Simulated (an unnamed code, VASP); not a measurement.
**ZnTe2O3 in VASP and in the unnamed code**

```
CELL_PARAMETERS angstrom
2.69573 1.55638 4.34488
-2.69573 1.55638 4.34488
0.00000 -3.11276 4.34488
ATOMIC_POSITIONS crystal
Zn 0.00000 0.00000 0.00000
Te 0.62571 0.62571 0.62571
Te 0.37429 0.37429 0.37429
O 0.00000 0.50000 0.00000
O 0.50000 0.00000 0.00000
O 0.00000 0.00000 0.50000
```

Change from the starting cell: species swapped into the Ce2Al3Fe type (R-3m, No. 166).

Alike in both runs: task relaxation of cell and atoms; functional PBE; k mesh 6 × 6 × 6; occupations gaussian, width 0.1 eV; no spin polarisation.

|  | VASP | unnamed code |
| --- | --- | --- |
| version | VASP 6.6.1 | unnamed code |
| potentials or method | VASP PAW PBE potentials, release 64 (Zn, Te, O), cutoff 600 eV | scalar-relativistic, plane waves, PAW |
| valence electrons in the cell | 42 | 62 |

The unnamed code gave:

| Item | Value |
| --- | --- |
| gap on the k mesh at the Fermi level, each at its own relaxed structure (eV) | none |
| relaxed volume (Å³/atom) | 14.85 |
| relaxed length of the cell vector where the two differ most in proportion (Å) | 4.540 |

**Question.** Which values does VASP return?

**Answer.** gap on the k mesh at the Fermi level, each at its own relaxed structure (eV): none; relaxed volume (Å³/atom): 14.89; relaxed length of the cell vector where the two differ most in proportion (Å): 4.541.

A gap of «none» marks a metal or a gap that the smearing closes. VASP's potentials hold 42 valence electrons a cell and the unnamed code's 62, so a difference there can come from the potentials and not from the codes.

Spin-orbit coupling is off throughout. Noted on VASP's run: the volume moved by over 15 %.

Time and hardware:

- unnamed code: 125 s of wall time on 1 thread of an Arm Neoverse V1, started by `dft run input.yaml --threads 1 --pin off --max-ram 2560MiB --backend cpu --events-out ev --progress --plain --runs-dir out`.

Each time is that of a single run on a host shared with other jobs, which can slow it. The unnamed code's time covers its whole relaxation, of 13 steps. The unnamed code was a development build. These times show the scale of the cost.
